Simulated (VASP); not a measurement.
# WS2 (Cm) in VASP: a series of runs

WS2 is run at these levels: PBEsol; tasks: single point.

Everything below comes from runs of VASP 6.6.1. Logs are shortened: lines on timing, memory, paths and dates and some standing lists are left out, and cuts for length are marked.

### 1 The cell of the first run

The structure is monoclinic, space group Cm (No. 8). Conventional cell: a = 5.470 Å, b = 3.158 Å, c = 18.512 Å, α = 90.00°, β = 92.82°, γ = 90.00°. W (site symmetry m) has 6 S at 2.39 to 2.42 Å and 6 W at 3.16 Å within 3.2 Å. W (site symmetry m) has 5 S at 2.24 to 2.39 Å within 3.0 Å. Within 3.2 Å of W (site symmetry m) lie 6 S at 2.39 to 2.42 Å and 6 W at 3.16 Å. Within 3.2 Å of S (site symmetry m) lie 3 W at 2.39 Å and 7 S at 3.13 to 3.16 Å. S (site symmetry m) has 3 W at 2.39 Å and 7 S at 3.13 to 3.16 Å within 3.2 Å. S (site symmetry m) has 3 W at 2.39 Å and 7 S at 3.16 to 3.26 Å within 3.3 Å. Within 3.2 Å of S (site symmetry m) lie 3 W at 2.42 Å and 7 S at 3.13 to 3.16 Å. S (site symmetry m) has 3 W at 2.42 Å and 7 S at 3.13 to 3.16 Å within 3.2 Å.

### 2 Single point, PBEsol (the part above a cut slid along it)

Input file INCAR:

```
SYSTEM = WS2
  PREC = Accurate
  ENCUT = 520
  EDIFF = 1E-6
  ISMEAR = 0
  SIGMA = 0.05
  LREAL = .False.
  LASPH = .True.
  NELM = 60
  ALGO = Normal
  ISIF = 2
  LWAVE = .False.
  LCHARG = .False.
  GGA = PS
  NBANDS = 49
```

Input file KPOINTS:

```
Automatic mesh
0
Gamma
  10 10 2
  0 0 0
```

Input file POSCAR:

```
WS2
1.0
   -1.5790003843     -2.7349088907      0.0000000000
    1.5790003843     -2.7349088907      0.0000000000
    0.0000000000     -4.5579991573     18.4899900000
W S
3 6
Direct
   -0.5912263500     -0.5912263500      0.7095000000
    0.2976403167      0.2976403167      0.0428333333
    0.3532069833      0.3532069833      0.3761666667
    0.6168486600      0.6168486600      0.4598000000
   -0.3275846733     -0.3275846733      0.7931333333
    0.5612819933      0.5612819933      0.1264666667
    0.7579263500      0.7579263500      0.2905000000
   -0.1865069833     -0.1865069833      0.6238333333
   -0.1309403167     -0.1309403167      0.9571666667
```

Potentials or basis: VASP PAW PBE potentials, release 64 (W_sv, S).

On the command line:

```sh
cat potpaw_PBE.64/W_sv/POTCAR potpaw_PBE.64/S/POTCAR > POTCAR
mpirun -np 1 vasp_std > vasp.out
```

OUTCAR:

```text
SYSTEM = WS2
   PREC = Accurate
   ENCUT = 520
   EDIFF = 1E-6
   ISMEAR = 0
   LREAL = .False.
   LASPH = .True.
   NELM = 60
   ISIF = 2
   GGA = PS

 ion  position               nearest neighbor table
   1  0.409  0.409  0.709-   5 2.39   5 2.39   5 2.39   8 2.42   8 2.42   8 2.42
   2  0.298  0.298  0.043-   9 2.24   9 2.24   6 2.39   6 2.39   6 2.39
   3  0.353  0.353  0.376-   4 2.39   4 2.39   4 2.39   7 2.42   7 2.42   7 2.42
   4  0.617  0.617  0.460-   3 2.39   3 2.39   3 2.39
   5  0.672  0.672  0.793-   1 2.39   1 2.39   1 2.39
   6  0.561  0.561  0.126-   2 2.39   2 2.39   2 2.39
   7  0.758  0.758  0.291-   3 2.42   3 2.42   3 2.42
   8  0.813  0.813  0.624-   1 2.42   1 2.42   1 2.42
   9  0.869  0.869  0.957-   2 2.24   2 2.24

  LATTYP: Found a base centered monoclinic cell.
 ALAT       =     5.4698177814
 B/A-ratio  =     0.5773502692
 C/A-ratio  =     3.3844745620
 COS(beta)  =    -0.0492543220

  Lattice vectors:

 A1 = (  -1.5790003843,  -2.7349088907,   0.0000000000)
 A2 = (   1.5790003843,  -2.7349088907,   0.0000000000)
 A3 = (   0.0000000000,   0.9118186241,  18.4899900000)

Analysis of symmetry for initial positions (statically):
=====================================================================
 Subroutine PRICEL returns:
 Original cell was already a primitive cell.

 Routine SETGRP: Setting up the symmetry group for a
 base centered monoclinic supercell.

 Subroutine GETGRP returns: Found  2 space group operations
 (whereof  2 operations were pure point group operations)
 out of a pool of  4 trial point group operations.

The static configuration has the point symmetry C_1h.

Analysis of symmetry for dynamics (positions and initial velocities):
=====================================================================
 Subroutine PRICEL returns:
 Original cell was already a primitive cell.

 Routine SETGRP: Setting up the symmetry group for a
 base centered monoclinic supercell.

 Subroutine GETGRP returns: Found  2 space group operations
 (whereof  2 operations were pure point group operations)
 out of a pool of  4 trial point group operations.

The dynamic configuration has the point symmetry C_1h.

 Subroutine INISYM returns: Found  2 space group operations
 (whereof  2 operations are pure point group operations),
 and found     1 'primitive' translations

----------------------------------------------------------------------------------------

                                     Primitive cell

  volume of cell :     159.6952

  direct lattice vectors                    reciprocal lattice vectors
    -1.579000384 -2.734908891  0.000000000    -0.316656034 -0.182821447 -0.045067628
     1.579000384 -2.734908891  0.000000000     0.316656034 -0.182821447 -0.045067628
     0.000000000 -4.557999157 18.489990000     0.000000000  0.000000000  0.054083318

  length of vectors
     3.158000769  3.158000769 19.043505101     0.368409849  0.368409849  0.054083318

  position of ions in fractional coordinates (direct lattice)
     0.408773650  0.408773650  0.709500000
     0.297640317  0.297640317  0.042833333
     0.353206983  0.353206983  0.376166667
     0.616848660  0.616848660  0.459800000
     0.672415327  0.672415327  0.793133333
     0.561281993  0.561281993  0.126466667
     0.757926350  0.757926350  0.290500000
     0.813493017  0.813493017  0.623833333
     0.869059683  0.869059683  0.957166667

  ion indices of the primitive-cell ions
   primitive index   ion index
                 1           1
                 2           2
                 3           3
                 4           4
                 5           5
                 6           6
                 7           7
                 8           8
                 9           9

----------------------------------------------------------------------------------------

 KPOINTS: Automatic mesh

Automatic generation of k-mesh.
 Grid dimensions read from file:
 generate k-points for:   10   10    2

 Generating k-lattice:

  Cartesian coordinates                     Fractional coordinates (reciprocal lattice)
    -0.031665603 -0.018282145 -0.004506763     0.100000000  0.000000000  0.000000000
     0.031665603 -0.018282145 -0.004506763     0.000000000  0.100000000  0.000000000
     0.000000000  0.000000000  0.027041659     0.000000000  0.000000000  0.500000000

  Length of vectors
     0.036840985  0.036840985  0.027041659

  Shift w.r.t. Gamma in fractional coordinates (k-lattice)
     0.000000000  0.000000000  0.000000000

 Subroutine IBZKPT returns following result:
 ===========================================

 Found     62 irreducible k-points:

 Following reciprocal coordinates:
            Coordinates               Weight
  0.000000  0.000000  0.000000      1.000000
  0.100000 -0.000000  0.000000      4.000000
  0.200000 -0.000000  0.000000      4.000000
  0.300000  0.000000  0.000000      4.000000
  0.400000 -0.000000 -0.000000      4.000000
[... 46 lines left out ...]
  Thomas-Fermi vector in A             =   2.421169
   LORBIT       =      0    0 simple, 1 ext, 2 COOP (PROOUT), +10 PAW based schemes
   GGA     = PS    functional components
   LHFCALC =     F    Hartree Fock is set to
   AEXX    =    0.0000 exact exchange contribution
   IVDW    =     0    specifies the selected vdW correction
   LEPSILON=     F    determine dielectric tensor
   LRPA    =     F    only Hartree local field effects (RPA)
 non-spin polarized calculation
 Gauss-broadening in eV      SIGMA  =   0.05
  energy-cutoff  :      520.00
  volume of cell :      159.70
 maximum number of plane-waves:      4322
   NGX = 11   NGY = 11   NGZ = 71

 number of electron      78.0000000 magnetization

 Free energy of the ion-electron system (eV)
  ---------------------------------------------------
  ext. energy  EPLUGINS =         0.00000000
  ---------------------------------------------------
  free energy    TOTEN  =       -73.78359789 eV

  energy without entropy =      -73.77955052  energy(sigma->0) =      -73.78157420

 E-fermi :   7.4861     XC(G=0): -11.1128

 val. band max:        7.4845802926   @ k =   0.5000   0.0000   0.5000
 cond. band min:       7.4894072730   @ k =   0.2000  -0.0000   0.5000
 fundamental gap:      0.0048269804
 Fermi energy:         7.4861330697

 k-point     1 :       0.0000    0.0000    0.0000
  band No.  band energies     occupation
      1     -67.2069      2.00000
      2     -67.1425      2.00000
      3     -67.0996      2.00000
      4     -31.4775      2.00000
      5     -31.4347      2.00000
      6     -31.4130      2.00000
[... 41 lines left out ...]
     48       9.9342      0.00000
     49       9.9714      0.00000

 k-point     2 :       0.1000   -0.0000    0.0000
  band No.  band energies     occupation
      1     -67.2051      2.00000
      2     -67.1407      2.00000
      3     -67.0978      2.00000
      4     -31.4711      2.00000
      5     -31.4279      2.00000
      6     -31.4066      2.00000
[... 41 lines left out ...]
     48       9.9900      0.00000
     49      10.0497      0.00000

 k-point     3 :       0.2000   -0.0000    0.0000
  band No.  band energies     occupation
      1     -67.2004      2.00000
      2     -67.1360      2.00000
      3     -67.0929      2.00000
      4     -31.4542      2.00000
      5     -31.4221      2.00000
      6     -31.4160      2.00000
[... 41 lines left out ...]
     48      10.3361      0.00000
     49      10.5938      0.00000

 k-point     4 :       0.3000    0.0000    0.0000
  band No.  band energies     occupation
      1     -67.1945      2.00000
      2     -67.1301      2.00000
      3     -67.0869      2.00000
      4     -31.5346      2.00000
      5     -31.5265      2.00000
      6     -31.4709      2.00000
[... 977 lines left out ...]
     48      10.1905      0.00000
     49      11.6685      0.00000

 k-point    23 :       0.3000    0.3000    0.0000
  band No.  band energies     occupation
      1     -67.1945      2.00000
      2     -67.1301      2.00000
      3     -67.0875      2.00000
      4     -31.5346      2.00000
      5     -31.4698      2.00000
      6     -31.4464      2.00000
[... 41 lines left out ...]
     48      10.7154      0.00000
     49      11.0660      0.00000

 k-point    24 :       0.4000    0.3000    0.0000
  band No.  band energies     occupation
      1     -67.1913      2.00000
      2     -67.1269      2.00000
      3     -67.0842      2.00000
      4     -31.5816      2.00000
      5     -31.5169      2.00000
      6     -31.4896      2.00000
[... 41 lines left out ...]
     48      10.6621      0.00000
     49      11.4339      0.00000

 [... further k-points ...]
[... 5 lines left out ...]
  --------------------------------------------------------------------------------------
  -------------------------------------------------------------------------------------
  Total        3.5644208     -0.4188488      6.0277151      0.0000000     -0.2953691      0.0000000
  in kB       35.7608459     -4.2021934     60.4743948      0.0000000     -2.9633558      0.0000000
  external PRESSURE =      30.6776824 kB  Pullay stress =       0.0000000 kB

 VOLUME and BASIS-vectors are now :
 -----------------------------------------------------------------------------
  energy-cutoff  :      520.00
  volume of cell :      159.70
      direct lattice vectors                 reciprocal lattice vectors
    -1.579000384 -2.734908891  0.000000000    -0.316656034 -0.182821447 -0.045067628
     1.579000384 -2.734908891  0.000000000     0.316656034 -0.182821447 -0.045067628
     0.000000000 -4.557999157 18.489990000     0.000000000  0.000000000  0.054083318

 POSITION                                       TOTAL-FORCE (eV/Angst)
 -----------------------------------------------------------------------------------
      0.00000     -5.46982     13.11865         0.000000      0.002983     -0.598479
      0.00000     -1.82327      0.79199         0.000000     -1.505166      3.140065
      0.00000     -3.64655      6.95532         0.000000     -0.000759     -0.613154
      0.00000     -5.46982      8.50170         0.000000      0.000305      0.257699
      0.00000     -7.29309     14.66503         0.000000     -0.002281      0.253732
      0.00000     -3.64655      2.33837         0.000000      0.672009      0.241632
      0.00000     -5.46982      5.37134         0.000000      0.003031      0.345038
      0.00000     -7.29309     11.53467         0.000000      0.003994      0.345274
      0.00000     -9.11636     17.69800         0.000000      0.825885     -3.371807
 -----------------------------------------------------------------------------------
    total drift:                                0.000000      0.000098     -0.000584

  FREE ENERGIE OF THE ION-ELECTRON SYSTEM (eV)
  ---------------------------------------------------
  free  energy   TOTEN  =       -73.7835978894 eV

  energy  without entropy=      -73.7795505193  energy(sigma->0) =      -73.78157420
```

It took 14 min on 1 thread of Intel Xeon 8259CL, shared host; peak memory 0.5 GiB.

What came out:

| Item | Value |
| --- | --- |
| Free energy | -73.7836 eV |
| Pressure | 3.1 GPa |
| Largest force | 3.482 eV/Å |
| Band gap on the k mesh | zero (bands 39 and 40 overlap by 0.20 eV) |

Forces in eV/Å, atoms in the order of the input:
```
W    0.000  0.003 -0.598
W    0.000 -1.505  3.140
W    0.000 -0.001 -0.613
S    0.000  0.000  0.258
S    0.000 -0.002  0.254
S    0.000  0.672  0.242
S    0.000  0.003  0.345
S    0.000  0.004  0.345
S    0.000  0.826 -3.372
```

Stress tensor (GPa, compression positive):
```
 3.58  0.00  0.00
 0.00 -0.42 -0.30
 0.00 -0.30  6.05
```

Caveat: the cell differs from its parent crystal (the part above a cut slid along it); the stress differs along the axes, from -0 to 6 GPa; the PAW data sets were made with another functional, which shifts forces and pressure a little; spin-orbit coupling is left out, which moves the levels of the heavy elements; this functional lacks dispersion, which binds layers or chains, so the pressure and a relaxed spacing across them are unreliable.

### 3 Single point, PBEsol (the part above a cut slid along it)

Input file INCAR:

```
SYSTEM = WS2
PREC = Accurate
ENCUT = 520
EDIFF = 1E-6
ISMEAR = 0
SIGMA = 0.05
LREAL = .False.
LASPH = .True.
NELM = 100
ALGO = Normal
ISIF = 2
LWAVE = .False.
LCHARG = .False.
GGA = PS
NBANDS = 49
```

Input file KPOINTS:

```
regular mesh
0
Gamma
  10 10 2
  0 0 0
```

Input file POSCAR:

```
WS2
1.0
   -1.5790003843     -2.7349088907      0.0000000000
    1.5790003843     -2.7349088907      0.0000000000
    0.0000000000     -3.1905447119     18.4899900000
W S
3 6
Direct
   -0.4138513500     -0.4138513500      0.7095000000
    0.3083486500      0.3083486500      0.0428333333
    0.4472486500      0.4472486500      0.3761666667
    0.7317986600      0.7317986600      0.4598000000
   -0.1293013400     -0.1293013400      0.7931333333
    0.5928986600      0.5928986600      0.1264666667
    0.8305513500      0.8305513500      0.2905000000
   -0.0305486500     -0.0305486500      0.6238333333
    0.1083513500      0.1083513500      0.9571666667
```

Potentials or basis: VASP PAW PBE potentials, release 64 (W_sv, S).

On the command line:

```sh
cat potpaw_PBE.64/W_sv/POTCAR potpaw_PBE.64/S/POTCAR > POTCAR
mpirun -np 1 vasp_std > vasp.out
```

Wall time 14 min (1 thread of Intel Xeon 8259CL, shared host); peak memory 0.5 GiB.

It converged, with:

```
Free energy            : -73.9772 eV
Pressure               : 3.0 GPa
Largest force          : 5.382 eV/Å
Band gap on the k mesh : zero (bands 39 and 40 overlap by 0.08 eV)
```

Forces on the atoms (eV/Å):
```
W    0.000 -0.002 -0.583
W    0.000 -3.608  2.850
W    0.000 -0.001 -0.607
S    0.000  0.000  0.256
S    0.000  0.009  0.234
S    0.000 -0.808  0.275
S    0.000  0.002  0.323
S    0.000  0.000  0.340
S    0.000  4.408 -3.088
```

Stress tensor (GPa, compression positive):
```
-1.99  0.00  0.00
 0.00  5.24 -8.29
 0.00 -8.29  5.62
```

Levels at points of the mesh, in eV from the Fermi level:
| k point | band 37 | band 38 | band 39 | band 40 | band 41 | band 42 |
| --- | --- | --- | --- | --- | --- | --- |
| (0.00, 0.00, 0.00) | -1.56 | -0.72 | -0.64 | 0.24 | 0.47 | 1.65 |
| (0.50, 0.00, 0.00) | -2.20 | -2.16 | -1.19 | 1.58 | 1.70 | 1.73 |
| (0.50, 0.50, 0.00) | -2.29 | -2.23 | -2.15 | 1.59 | 1.70 | 1.73 |
| (0.00, 0.00, 0.50) | -1.20 | -0.99 | -0.56 | 0.24 | 0.47 | 1.65 |
| (0.50, 0.00, 0.50) | -2.25 | -2.13 | -1.19 | 1.58 | 1.70 | 1.73 |
| (0.50, 0.50, 0.50) | -2.27 | -2.24 | -2.14 | 1.59 | 1.70 | 1.73 |

Caveat: the cell differs from its parent crystal (the part above a cut slid along it); the stress differs along the axes, from -2 to 6 GPa; the PAW data sets were made with another functional, which shifts forces and pressure a little; spin-orbit coupling is left out, which moves the levels of the heavy elements; this functional lacks dispersion, which binds layers or chains, so the pressure and a relaxed spacing across them are unreliable.

### 4 Single point, PBEsol (the part above a cut slid along it)

Input file INCAR:

```
PREC = Accurate
ENCUT = 520
EDIFF = 1E-6
ISMEAR = 0
SIGMA = 0.05
LREAL = F
LASPH = T
NELM = 80
ALGO = Normal
ISIF = 2
LWAVE = F
LCHARG = F
GGA = PS
NBANDS = 49
```

Input file KPOINTS:

```
Automatic mesh
0
Gamma
  10 10 2
```

Input file POSCAR:

```
WS2
1.0
   -1.5790003843     -2.7349088907      0.0000000000
    1.5790003843     -2.7349088907      0.0000000000
    0.0000000000     -2.7349088907     18.4899900000
W S
3 6
Direct
   -0.3547500000     -0.3547500000      0.7095000000
    0.3119166667      0.3119166667      0.0428333333
    0.4785833333      0.4785833333      0.3761666667
    0.7701000000      0.7701000000      0.4598000000
   -0.0632333333     -0.0632333333      0.7931333333
    0.6034333333      0.6034333333      0.1264666667
    0.8547500000      0.8547500000      0.2905000000
    0.0214166667      0.0214166667      0.6238333333
    0.1880833333      0.1880833333      0.9571666667
```

On the command line:

```sh
cat potpaw_PBE.64/W_sv/POTCAR potpaw_PBE.64/S/POTCAR > POTCAR
mpirun -np 1 vasp_std > vasp.out
```

Wall time 11 min (1 thread of Intel Xeon 8481C, shared host); peak memory 0.49 GiB.

The run converged. Its results:

- Free energy: -70.7609 eV
- Pressure: 11.9 GPa
- Largest force: 18.482 eV/Å
- Band gap on the k mesh: 0.19 eV (least direct gap 0.37 eV)

Forces in eV/Å, atoms in the order of the input:
```
W     0.000   0.001  -0.595
W     0.000  -7.656  16.097
W     0.000   0.002  -0.598
S     0.000   0.000   0.250
S     0.000   0.012   0.244
S     0.000  -1.304   0.110
S     0.000   0.001   0.325
S     0.000   0.000   0.342
S     0.000   8.944 -16.174
```

Stress tensor (GPa, compression positive):
```
 -1.32   0.00   0.00
  0.00  10.96 -16.28
  0.00 -16.28  26.19
```

Levels at points of the mesh, in eV from the valence-band top:
```tsv
k point	band 37	band 38	band 39	band 40	band 41	band 42
(0.00, 0.00, 0.00)	-1.53	-0.81	-0.52	1.12	1.54	1.55
(0.50, 0.00, 0.00)	-2.23	-2.23	-0.01	0.63	1.59	1.64
(0.50, 0.50, 0.00)	-2.42	-2.31	-2.18	1.59	1.68	1.89
(0.00, 0.00, 0.50)	-1.29	-0.91	-0.51	1.12	1.54	1.55
(0.50, 0.00, 0.50)	-2.31	-2.17	-0.01	0.63	1.59	1.64
(0.50, 0.50, 0.50)	-2.40	-2.35	-2.17	1.59	1.68	1.89
```

Caveat: the cell differs from its parent crystal (the part above a cut slid along it); the stress differs along the axes, from -1 to 26 GPa; the PAW data sets were made with another functional, which shifts forces and pressure a little; spin-orbit coupling is left out, which moves the levels of the heavy elements; this functional lacks dispersion, which binds layers or chains, so the pressure and a relaxed spacing across them are unreliable.

### 5 Summary

```csv
cell,gap on the mesh (eV),pressure (GPa),largest force (eV/Å)
"a = 3.158, b = 3.158, c = 19.044 Å, angles 78.0, 78.0, 60.0°, 9 atoms",none,3.1,3.48
"a = 3.158, b = 3.158, c = 18.763 Å, angles 81.5, 81.5, 60.0°, 9 atoms",none,3.0,5.38
"a = 3.158, b = 3.158, c = 18.691 Å, angles 82.7, 82.7, 60.0°, 9 atoms",0.19,11.9,18.48
```

Alike in all rows: task single point; level PBEsol; potentials or basis VASP PAW PBE potentials, release 64 (W_sv, S); no spin polarisation; k mesh 10 × 10 × 2; cutoff (eV) 520; smearing gaussian 0.05 eV.

Caveats: the PAW data sets were made with another functional, which shifts forces and pressure a little; spin-orbit coupling is left out, which moves the levels of the heavy elements; this functional lacks dispersion, which binds layers or chains, so the pressure and a relaxed spacing across them are unreliable; the stress differs along the axes, from -0 to 6 GPa (at least some runs); the stress differs along the axes, from -2 to 6 GPa (at least some runs); the stress differs along the axes, from -1 to 26 GPa (at least some runs).

Total energies depend on the potentials used, so only differences within one code and one set of settings carry meaning.
